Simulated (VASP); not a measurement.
A run of VASP 6.6.1 is set up as follows.

File POSCAR:

```
SiC
1.0
    3.0753562516      0.0000000000      0.0000000000
   -1.5376781258      2.6633366395      0.0000000000
    0.0000000000      0.0000000000      5.0481081077
Si C
2 2
Direct
    0.3333333333      0.6666666667     -0.0004084095
    0.6666666667      0.3333333333      0.4995915905
    0.3333333333      0.6666666667      0.3754084095
    0.6666666667      0.3333333333      0.8754084095
```

File INCAR.step1:

```
SYSTEM = SiC
ALGO = Normal
EDIFF = 1E-5
ENCUT = 520
GGA = PE
GGA_COMPAT = .False.
ISIF = 2
ISMEAR = 0
LASPH = .True.
LREAL = .False.
LWAVE = .True.
NBANDS = 16
NELM = 120
PREC = Accurate
SIGMA = 0.01
```

File INCAR.step2:

```
SYSTEM = SiC
ALGO = Normal
EDIFF = 1E-6
ENCUT = 520
GGA = PE
GGA_COMPAT = .False.
HFSCREEN = 0.2079
ISIF = 2
ISMEAR = 0
ISTART = 1
LASPH = .True.
LCHARG = .True.
LELF = .True.
LHFCALC = .True.
LREAL = .False.
LVHAR = .True.
LWAVE = .False.
NBANDS = 16
NELM = 120
PREC = Accurate
PRECFOCK = Normal
SIGMA = 0.01
```

Contents of KPOINTS:

```
k-points
0
Gamma
  6 6 2
  0 0 0
```

Potentials or basis: VASP PAW PBE potentials, release 64 (Si, C).

Launch:

```console
$ cat potpaw_PBE.64/Si/POTCAR potpaw_PBE.64/C/POTCAR > POTCAR
$ cp INCAR.step1 INCAR
$ mpirun -np 1 vasp_std > vasp.out
$ cp INCAR.step2 INCAR
$ mpirun -np 1 vasp_std > vasp.out
```

(1) Estimate the band gap on the k mesh.

(2) Predict the largest force.

(3) What does it give for the pressure?

## Answers

(1) 3.17 eV, indirect (least direct gap 5.07 eV).

(2) 0.045 eV/Å.

(3) -1.5 GPa.

Caveat: the k points lie up to 0.62 Å⁻¹ apart; the PAW data sets were made with another functional, which shifts forces and pressure a little.

Cost: the HSE06 single point behind this (4 atoms in its input) needed 5.8 min of wall time on one MPI rank of Intel Xeon Platinum 8559C (Emerald Rapids). The host was shared, so the time is rough.
